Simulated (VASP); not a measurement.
# SnO2: single point with PBE

The system is SnO2.

```
Sn O
1.0
     4.63460    0.00000    0.00000
     0.00000    4.63460    0.00000
     0.00000    0.00000    3.36751
Sn O
2 4
Direct
  0.00000 0.00000 0.00000
  0.50000 0.50000 0.50000
  0.30661 0.30661 0.00000
  0.19339 0.80661 0.50000
  0.69339 0.69339 0.00000
  0.80661 0.19339 0.50000
```

This cell differs from its parent crystal: strain -0.040 along x and y, +0.040 along z.

```
Program             : VASP 6.6.1
Task                : single point
Functional          : PBE
Potentials or basis : VASP PAW PBE potentials, release 64 (Sn_d, O)
Cutoff              : 520 eV
k mesh              : 6 × 6 × 8
Occupations         : gaussian, width 0.05 eV
Spin                : no spin polarisation
```

- Pressure: 6.8 GPa
- Largest force: 0.180 eV/Å
- Band gap on the k mesh: 0.92 eV

Forces in eV/Å, atoms in the order of the input:
```
Sn   0.000  0.000  0.000
Sn   0.000  0.000  0.000
O    0.127  0.127  0.000
O   -0.127  0.127  0.000
O   -0.127 -0.127  0.000
O    0.127 -0.127  0.000
```

Stress tensor (GPa, compression positive):
```
11.41  0.00  0.00
 0.00 11.41  0.00
 0.00  0.00 -2.32
```

Levels at points of the mesh, in eV from the valence-band top:
| k point | band 23 | band 24 | band 25 | band 26 | band 27 | band 28 | band 29 | band 30 |
| --- | --- | --- | --- | --- | --- | --- | --- | --- |
| (0.00, 0.00, 0.00) | -1.36 | -0.66 | -0.66 | 0.00 | 0.92 | 5.42 | 5.78 | 5.78 |
| (0.50, 0.00, 0.00) | -1.29 | -1.29 | -0.55 | -0.55 | 4.27 | 4.27 | 6.55 | 6.55 |
| (0.50, 0.50, 0.00) | -1.47 | -1.47 | -0.70 | -0.70 | 4.49 | 4.49 | 7.15 | 7.15 |
| (0.00, 0.00, 0.50) | -1.63 | -1.63 | -1.18 | -1.18 | 5.94 | 5.94 | 9.74 | 9.74 |
| (0.50, 0.00, 0.50) | -0.98 | -0.98 | -0.52 | -0.52 | 6.33 | 6.33 | 8.31 | 8.31 |
| (0.50, 0.50, 0.50) | -0.84 | -0.84 | -0.67 | -0.67 | 4.80 | 4.80 | 8.91 | 8.91 |

Run time: 100 s on 1 thread of Intel Xeon 8481C, on a shared host, peak memory 0.24 GiB.

Caveat: the cell differs from its parent crystal (strain -0.040 along x and y, +0.040 along z); the stress differs along the axes, from -2 to 11 GPa; spin-orbit coupling is left out, which moves the levels of the heavy elements.
